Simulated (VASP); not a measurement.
# Cu2B: single point with PBE

The system is Cu2B.

```xyz
6
Lattice="0.0000 3.2835 3.2835 3.2835 0.0000 3.2835 3.2835 3.2835 0.0000" Properties=species:S:1:pos:R:3 pbc="T T T"
Cu    0.8643    0.8325    0.7836
Cu    0.8269    2.4660    2.5182
Cu    2.4281    2.4760    0.8017
Cu    2.4513    0.8242    2.4699
B     3.2676    3.2764    3.3035
B     4.9194    4.9394    4.9032
```

This cell differs from its parent crystal: atoms moved at random.

```
Program             : VASP 6.6.1
Task                : single point
Functional          : PBE
Potentials or basis : VASP PAW PBE potentials, release 64 (Cu, B)
Cutoff              : 600 eV
k mesh              : 7 × 7 × 7
Occupations         : fermi-dirac, width 0.05 eV
Spin                : no spin polarisation
```

```json
{
  "Pressure": "0.8 GPa",
  "Largest force": "0.718 eV/Å",
  "Band gap on the k mesh": "zero (bands 25 and 26 overlap by 0.95 eV)"
}
```

Forces in eV/Å, atoms in the order of the input:
```
Cu  -0.326  0.070  0.246
Cu   0.176 -0.505 -0.480
Cu   0.078  0.324  0.348
Cu   0.126  0.105 -0.133
B   -0.046 -0.041  0.096
B   -0.008  0.046 -0.076
```

Stress tensor (GPa, compression positive):
```
 0.62  0.38 -0.07
 0.38  1.15  0.12
-0.07  0.12  0.55
```

Levels at points of the mesh, in eV from the Fermi level:
```tsv
k point	band 23	band 24	band 25	band 26	band 27	band 28
(0.00, 0.00, 0.00)	-0.81	-0.74	-0.61	1.12	1.14	1.23
```

Run time: 11 min on 1 thread of Intel(R) Xeon(R) Platinum 8259CL CPU @ 2.50GHz (Skylake/Cascade Lake), with other jobs on the host, peak memory 0.53 GiB.

Caveat: the cell differs from its parent crystal (atoms moved at random).
